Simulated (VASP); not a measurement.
# TaSnO3 (Pm-3m) in VASP: single point with LDA

Aim: the single point of TaSnO3 with LDA.

All numbers are computed with VASP 6.6.1; they aren't measurements. Logs are shortened: lines on timing, memory, paths and dates and some standing lists are left out, and cuts for length are marked.

## Step 1: The cell of the first run

The structure is cubic, space group Pm-3m (No. 221). Conventional cell: a = 3.880 Å, b = 3.880 Å, c = 3.880 Å, α = 90.00°, β = 90.00°, γ = 90.00°. Ta (site symmetry m-3m) has 6 O at 1.94 Å within 2.6 Å. Within 3.6 Å of Sn (site symmetry m-3m) lie 12 O at 2.74 Å and 8 Ta at 3.36 Å. O (site symmetry 4/mmm) has 2 Ta at 1.94 Å within 2.6 Å.

## Step 2: Single point, LDA

Contents of INCAR:

```
PREC = Accurate
ENCUT = 600
EDIFF = 1E-6
ISMEAR = 0
SIGMA = 0.15
LREAL = F
LASPH = T
NELM = 120
ALGO = Normal
ISIF = 2
LWAVE = F
LCHARG = F
GGA = CA
NBANDS = 30
GGA_COMPAT = F
```

Contents of KPOINTS:

```
regular mesh
0
Gamma
  12 12 12
```

Contents of POSCAR:

```
TaSnO3
1.0
    3.8800000000      0.0000000000      0.0000000000
    0.0000000000      3.8800000000      0.0000000000
    0.0000000000      0.0000000000      3.8800000000
Ta Sn O
1 1 3
Direct
    0.5000000000      0.5000000000      0.5000000000
    0.0000000000      0.0000000000      0.0000000000
    0.0000000000      0.5000000000      0.5000000000
    0.5000000000      0.0000000000      0.5000000000
    0.5000000000      0.5000000000      0.0000000000
```

Potentials or basis: VASP PAW LDA potentials, release 64 (Ta_pv, Sn_d, O).

The run is started by

```bash
$ cat potpaw_LDA.64/Ta_pv/POTCAR potpaw_LDA.64/Sn_d/POTCAR potpaw_LDA.64/O/POTCAR > POTCAR
$ mpirun -np 1 vasp_std > vasp.out
```

OUTCAR:

```text
PREC = Accurate
   ENCUT = 600
   EDIFF = 1E-6
   ISMEAR = 0
   LREAL = F
   LASPH = T
   NELM = 120
   ISIF = 2
   GGA = CA

 ion  position               nearest neighbor table
   1  0.500  0.500  0.500-   3 1.94   4 1.94   5 1.94   5 1.94   4 1.94   3 1.94   2 3.36   2 3.36
                             2 3.36   2 3.36   2 3.36   2 3.36   2 3.36   2 3.36
   2  0.000  0.000  0.000-   3 2.74   4 2.74   5 2.74   3 2.74   4 2.74   3 2.74   5 2.74   3 2.74
                             4 2.74   5 2.74   4 2.74   5 2.74   1 3.36   1 3.36   1 3.36   1 3.36
   3  0.000  0.500  0.500-   1 1.94   1 1.94   2 2.74   2 2.74   2 2.74   2 2.74
   4  0.500  0.000  0.500-   1 1.94   1 1.94   2 2.74   2 2.74   2 2.74   2 2.74
   5  0.500  0.500  0.000-   1 1.94   1 1.94   2 2.74   2 2.74   2 2.74   2 2.74

  LATTYP: Found a simple cubic cell.
 ALAT       =     3.8800000000

  Lattice vectors:

 A1 = (   3.8800000000,   0.0000000000,   0.0000000000)
 A2 = (   0.0000000000,   3.8800000000,   0.0000000000)
 A3 = (   0.0000000000,   0.0000000000,   3.8800000000)

Analysis of symmetry for initial positions (statically):
=====================================================================
 Subroutine PRICEL returns:
 Original cell was already a primitive cell.

 Routine SETGRP: Setting up the symmetry group for a
 simple cubic supercell.

 Subroutine GETGRP returns: Found 48 space group operations
 (whereof 48 operations were pure point group operations)
 out of a pool of 48 trial point group operations.

The static configuration has the point symmetry O_h .

Analysis of symmetry for dynamics (positions and initial velocities):
=====================================================================
 Subroutine PRICEL returns:
 Original cell was already a primitive cell.

 Routine SETGRP: Setting up the symmetry group for a
 simple cubic supercell.

 Subroutine GETGRP returns: Found 48 space group operations
 (whereof 48 operations were pure point group operations)
 out of a pool of 48 trial point group operations.

The dynamic configuration has the point symmetry O_h .

 Subroutine INISYM returns: Found 48 space group operations
 (whereof 48 operations are pure point group operations),
 and found     1 'primitive' translations

----------------------------------------------------------------------------------------

                                     Primitive cell

  volume of cell :      58.4111

  direct lattice vectors                    reciprocal lattice vectors
     3.880000000  0.000000000  0.000000000     0.257731959  0.000000000  0.000000000
     0.000000000  3.880000000  0.000000000     0.000000000  0.257731959  0.000000000
     0.000000000  0.000000000  3.880000000     0.000000000  0.000000000  0.257731959

  length of vectors
     3.880000000  3.880000000  3.880000000     0.257731959  0.257731959  0.257731959

  position of ions in fractional coordinates (direct lattice)
     0.500000000  0.500000000  0.500000000
     0.000000000  0.000000000  0.000000000
     0.000000000  0.500000000  0.500000000
     0.500000000  0.000000000  0.500000000
     0.500000000  0.500000000  0.000000000

  ion indices of the primitive-cell ions
   primitive index   ion index
                 1           1
                 2           2
                 3           3
                 4           4
                 5           5

----------------------------------------------------------------------------------------

 KPOINTS: regular mesh

Automatic generation of k-mesh.
 Grid dimensions read from file:
 generate k-points for:   12   12   12

 Generating k-lattice:

  Cartesian coordinates                     Fractional coordinates (reciprocal lattice)
     0.021477663  0.000000000  0.000000000     0.083333333  0.000000000  0.000000000
     0.000000000  0.021477663  0.000000000     0.000000000  0.083333333  0.000000000
     0.000000000  0.000000000  0.021477663     0.000000000  0.000000000  0.083333333

  Length of vectors
     0.021477663  0.021477663  0.021477663

  Shift w.r.t. Gamma in fractional coordinates (k-lattice)
     0.000000000  0.000000000  0.000000000

 Subroutine IBZKPT returns following result:
 ===========================================

 Found     84 irreducible k-points:

 Following reciprocal coordinates:
            Coordinates               Weight
  0.000000  0.000000  0.000000      1.000000
  0.083333  0.000000  0.000000      6.000000
  0.166667  0.000000  0.000000      6.000000
  0.250000  0.000000  0.000000      6.000000
  0.333333  0.000000  0.000000      6.000000
  0.416667  0.000000  0.000000      6.000000
[... 16 lines left out ...]
  0.333333  0.333333  0.000000     12.000000
  0.416667  0.333333  0.000000     24.000000
 [... further k-points ...]
   k-points           NKPTS =     84   k-points in BZ     NKDIM =     84   number of bands    NBANDS=     30
   number of dos      NEDOS =    301   number of ions     NIONS =      5
   total plane-waves  NPLWV =  32768
   dimension x,y,z NGX =    32 NGY =   32 NGZ =   32
   dimension x,y,z NGXF=    64 NGYF=   64 NGZF=   64
   ions per type =               1   1   3
   NGX,Y,Z   is equivalent  to a cutoff of  13.71, 13.71, 13.71 a.u.
   NGXF,Y,Z  is equivalent  to a cutoff of  27.42, 27.42, 27.42 a.u.
 SYSTEM =  unknown system
   PREC   = accura    normal or accurate (medium, high low for compatibility)
   ISTART =      0    job   : 0-new  1-cont  2-samecut
   ICHARG =      2    charge: 1-file 2-atom 10-const
   ISPIN  =      1    spin polarized calculation?
   LNONCOLLINEAR =      F non collinear calculations
   LSORBIT =      F    spin-orbit coupling
   LASPH  =      T    aspherical Exc in radial PAW
   ENCUT  =  600.0 eV  44.10 Ry    6.64 a.u.   7.75  7.75  7.75*2*pi/ulx,y,z
   NELM   =    120;   NELMIN=  2; NELMDL= -5     # of ELM steps
   EDIFF  = 0.1E-05   stopping-criterion for ELM
   LREAL  =      F    real-space projection
   EDIFFG = 0.1E-04   stopping-criterion for IOM
   NSW    =      0    number of steps for IOM
   IBRION =     -1    ionic relax: 0-MD 1-quasi-New 2-CG
   NFREE  =      0    steps in history (QN), initial steepest desc. (CG)
   ISIF   =      2    stress and relaxation
   ISYM   =      2    0-nonsym 1-usesym 2-fastsym
   POTIM  = 0.5000    time-step for ionic-motion
   TEBEG  =    0.0;   TEEND  =   0.0 temperature during run
   PSTRESS=    0.0 pullay stress
   NELECT =      43.0000    total number of electrons
   NUPDOWN=      -1.0000    fix difference up-down
   EMIN   =  10.00;   EMAX   =-10.00  energy-range for DOS
   EFERMI =   0.00;   METHOD = LEGACY
   ISMEAR =     0;   SIGMA  =   0.15  broadening in eV -4-tet -1-fermi 0-gaus
   EFERMI_NEDOS =   21; number of points for ismear=-14 and -15
   IALGO  =     38    algorithm
   IMIX   =      4    mixing-type and parameters
     AMIX     =   0.40;   BMIX     =  1.00
     AMIX_MAG =   1.60;   BMIX_MAG =  1.00
  volume/ion in A,a.u.               =      11.68        78.84
  Fermi-wavevector in a.u.,A,eV,Ry     =   1.478198  2.793389 29.729670  2.185069
  Thomas-Fermi vector in A             =   2.592509
   LORBIT       =      0    0 simple, 1 ext, 2 COOP (PROOUT), +10 PAW based schemes
   GGA     = CA    functional components
   LHFCALC =     F    Hartree Fock is set to
   AEXX    =    0.0000 exact exchange contribution
   IVDW    =     0    specifies the selected vdW correction
   LEPSILON=     F    determine dielectric tensor
   LRPA    =     F    only Hartree local field effects (RPA)
 non-spin polarized calculation
 Gauss-broadening in eV      SIGMA  =   0.15
  energy-cutoff  :      600.00
  volume of cell :       58.41
 maximum number of plane-waves:      1980
 NGX is ok and might be reduce to    32

 number of electron      42.9999983 magnetization

 Free energy of the ion-electron system (eV)
  ---------------------------------------------------
  ext. energy  EPLUGINS =         0.00000000
  ---------------------------------------------------
  free energy    TOTEN  =       -44.25412517 eV

  energy without entropy =      -44.22616084  energy(sigma->0) =      -44.24014300

 E-fermi :   9.2104     XC(G=0): -12.4622

 val. band max:        9.2090689020   @ k =   0.1667   0.1667   0.0000
 cond. band min:       9.2370989456   @ k =   0.2500   0.1667   0.0833
 fundamental gap:      0.0280300436
 Fermi energy:         9.2104351591

 k-point     1 :       0.0000    0.0000    0.0000
  band No.  band energies     occupation
      1     -26.9877      2.00000
      2     -26.9877      2.00000
      3     -26.9877      2.00000
      4     -13.8608      2.00000
      5     -13.8608      2.00000
      6     -13.7810      2.00000
[... 22 lines left out ...]
     29      13.9581      0.00000
     30      14.9895      0.00000

 k-point     2 :       0.0833    0.0000    0.0000
  band No.  band energies     occupation
      1     -26.9988      2.00000
      2     -26.9873      2.00000
      3     -26.9873      2.00000
      4     -13.8579      2.00000
      5     -13.8561      2.00000
      6     -13.7820      2.00000
[... 22 lines left out ...]
     29      14.2993      0.00000
     30      15.0968      0.00000

 k-point     3 :       0.1667    0.0000    0.0000
  band No.  band energies     occupation
      1     -27.0290      2.00000
      2     -26.9861      2.00000
      3     -26.9861      2.00000
      4     -13.8498      2.00000
      5     -13.8434      2.00000
      6     -13.7849      2.00000
[... 22 lines left out ...]
     29      15.0484      0.00000
     30      15.4095      0.00000

 k-point     4 :       0.2500    0.0000    0.0000
  band No.  band energies     occupation
      1     -27.0698      2.00000
      2     -26.9845      2.00000
      3     -26.9845      2.00000
      4     -13.8387      2.00000
      5     -13.8264      2.00000
      6     -13.7887      2.00000
[... 22 lines left out ...]
     29      15.8125      0.00000
     30      15.8816      0.00000

 k-point     5 :       0.3333    0.0000    0.0000
  band No.  band energies     occupation
      1     -27.1099      2.00000
      2     -26.9829      2.00000
      3     -26.9829      2.00000
      4     -13.8275      2.00000
      5     -13.8098      2.00000
      6     -13.7926      2.00000
[... 22 lines left out ...]
     29      16.3373      0.00000
     30      16.4143      0.00000
[... 526 lines left out ...]
     29      17.8628      0.00000
     30      18.1878      0.00000

 k-point    22 :       0.5000    0.2500    0.0000
  band No.  band energies     occupation
      1     -27.1453      2.00000
      2     -27.0623      2.00000
      3     -26.9779      2.00000
      4     -13.8584      2.00000
      5     -13.8042      2.00000
      6     -13.7976      2.00000
[... 22 lines left out ...]
     29      18.0343      0.00000
     30      18.2597      0.00000

 k-point    23 :       0.3333    0.3333    0.0000
  band No.  band energies     occupation
      1     -27.1045      2.00000
      2     -27.1034      2.00000
      3     -26.9779      2.00000
      4     -13.8661      2.00000
      5     -13.8044      2.00000
      6     -13.7943      2.00000
[... 22 lines left out ...]
     29      17.9328      0.00000
     30      18.6601      0.00000

 k-point    24 :       0.4167    0.3333    0.0000
  band No.  band energies     occupation
      1     -27.1327      2.00000
      2     -27.1025      2.00000
      3     -26.9767      2.00000
      4     -13.8811      2.00000
      5     -13.8011      2.00000
      6     -13.7970      2.00000
[... 22 lines left out ...]
     29      18.3283      0.00000
     30      18.9353      0.00000

 [... further k-points ...]

------------------------ aborting loop because EDIFF is reached ----------------------------------------

  FORCE on cell =-STRESS in cart. coord.  units (eV):
  Direction    XX          YY          ZZ          XY          YZ          ZX
  --------------------------------------------------------------------------------------
  -------------------------------------------------------------------------------------
  Total        8.9556981      8.9556981      8.9556981     -0.0000000     -0.0000000     -0.0000000
  in kB      245.6489152    245.6489152    245.6489152     -0.0000000     -0.0000000     -0.0000000
  external PRESSURE =     245.6489152 kB  Pullay stress =       0.0000000 kB

 VOLUME and BASIS-vectors are now :
 -----------------------------------------------------------------------------
  energy-cutoff  :      600.00
  volume of cell :       58.41
      direct lattice vectors                 reciprocal lattice vectors
     3.880000000  0.000000000  0.000000000     0.257731959  0.000000000  0.000000000
     0.000000000  3.880000000  0.000000000     0.000000000  0.257731959  0.000000000
     0.000000000  0.000000000  3.880000000     0.000000000  0.000000000  0.257731959

 POSITION                                       TOTAL-FORCE (eV/Angst)
 -----------------------------------------------------------------------------------
      1.94000      1.94000      1.94000         0.000000      0.000000      0.000000
      0.00000      0.00000      0.00000         0.000000      0.000000      0.000000
      0.00000      1.94000      1.94000         0.000000      0.000000      0.000000
      1.94000      0.00000      1.94000         0.000000      0.000000      0.000000
      1.94000      1.94000      0.00000         0.000000      0.000000      0.000000
 -----------------------------------------------------------------------------------
    total drift:                                0.000000     -0.000000     -0.000000

  FREE ENERGIE OF THE ION-ELECTRON SYSTEM (eV)
  ---------------------------------------------------
  free  energy   TOTEN  =       -44.2541251712 eV

  energy  without entropy=      -44.2261608360  energy(sigma->0) =      -44.24014300
```

It took 84 s on 1 thread of Intel Xeon (Emerald Rapids), shared host; peak memory 0.28 GiB.

What came out:

- Free energy: -44.2541 eV
- Pressure: 24.6 GPa
- Band gap on the k mesh: zero (an odd number of electrons rules out a gap without spin polarisation)

Caveat: the cell stands under pressure; spin-orbit coupling is left out, which moves the levels of the heavy elements; an odd number of electrons without spin polarisation forces a metal; a magnetic or distorted state may lie lower.

The gap in the log of VASP goes by the Fermi energy; the results here count the filled bands.